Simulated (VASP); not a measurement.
A run of VASP 6.6.1:

File POSCAR:

```
FeSi16
1.0
    0.0000000000      5.4300000000      5.4300000000
    5.4300000000      0.0000000000      5.4300000000
    5.4300000000      5.4300000000      0.0000000000
Si Fe
16 1
Direct
    0.0069439227      0.0083695212      0.0088647330
    0.1355876611      0.1316720074      0.1315325967
   -0.0021447514     -0.0010966851      0.5056241252
    0.1191534991      0.1147555249      0.6383306630
   -0.0021257827      0.5057395948     -0.0013338858
    0.1191680479      0.6377846225      0.1152433702
   -0.0055250460      0.5036130755      0.5040648250
    0.1201618785      0.6264911602      0.6262314917
    0.5098251381     -0.0024328729     -0.0026778085
    0.6358965009      0.1195057090      0.1196233886
    0.5035662983     -0.0096453039      0.5079208103
    0.6256582873      0.1221453959      0.6248078269
    0.5035033149      0.5077392265     -0.0090246777
    0.6256609576      0.6250661142      0.1222360958
    0.4945763352      0.4964358195      0.4965048803
    0.6229014733      0.6190191529      0.6197173112
    0.3062106814      0.3069268877      0.3074535912
```

Contents of INCAR.step1:

```
PREC     = Accurate       # precision mode
ENCUT    = 520            # plane-wave cutoff, eV
ISMEAR   = 0              # smearing method
SIGMA    = 0.05           # smearing width, eV
LREAL    = Auto         
LASPH    = T              # aspherical terms in the spheres
NELM     = 150            # most SCF steps
ISPIN    = 2              # spin polarisation
MAGMOM   = 0 0 0 0 0 0 0 0 0 0 0 0 0 0 0 0 1.97 # initial moments
LMAXMIX  = 4              # l up to which the mixer works
NBANDS   = 54             # bands
GGA      = PE             # functional
ALGO     = Normal         # electronic algorithm
EDIFF    = 1E-4           # SCF threshold, eV
LWAVE    = T              # write WAVECAR
LCHARG   = F              # write CHGCAR
```

Contents of INCAR.step2:

```
PREC     = Accurate       # precision mode
ENCUT    = 520            # plane-wave cutoff, eV
EDIFF    = 1E-6           # SCF threshold, eV
ISMEAR   = 0              # smearing method
SIGMA    = 0.05           # smearing width, eV
LREAL    = Auto         
LASPH    = T              # aspherical terms in the spheres
NELM     = 150            # most SCF steps
ALGO     = Normal         # electronic algorithm
ISIF     = 2              # what is computed and relaxed
LWAVE    = F              # write WAVECAR
LCHARG   = T              # write CHGCAR
ISPIN    = 2              # spin polarisation
MAGMOM   = 0 0 0 0 0 0 0 0 0 0 0 0 0 0 0 0 1.97 # initial moments
LORBIT   = 11             # projections on sites
LMAXMIX  = 4              # l up to which the mixer works
METAGGA  = R2SCAN         # meta-GGA
LMIXTAU  = T            
IVDW     = 12             # dispersion correction
VDW_S6   = 1.0          
VDW_S8   = 0.78981345   
VDW_A1   = 0.49484001   
VDW_A2   = 5.73083694   
LELF     = T              # ELF
LVHAR    = T            
NBANDS   = 54             # bands
ISTART   = 1
```

File KPOINTS:

```
Automatic mesh
0
Gamma
  2 2 2
```

Potentials or basis: VASP PAW PBE potentials, release 64 (Si, Fe).

The run is started by

```console
$ cat potpaw_PBE.64/Si/POTCAR potpaw_PBE.64/Fe/POTCAR > POTCAR
$ cp INCAR.step1 INCAR
$ mpirun -np 1 vasp_std > vasp.out
$ cp INCAR.step2 INCAR
$ mpirun -np 1 vasp_std > vasp.out
```

Hardware: 1 thread of AMD EPYC (Zen 3) (shared host).

How long does it take, and how much memory?

Run time: 74 min on 1 thread of AMD EPYC (Zen 3), with other jobs on the host, peak memory 0.79 GiB. Counts: k points 8.
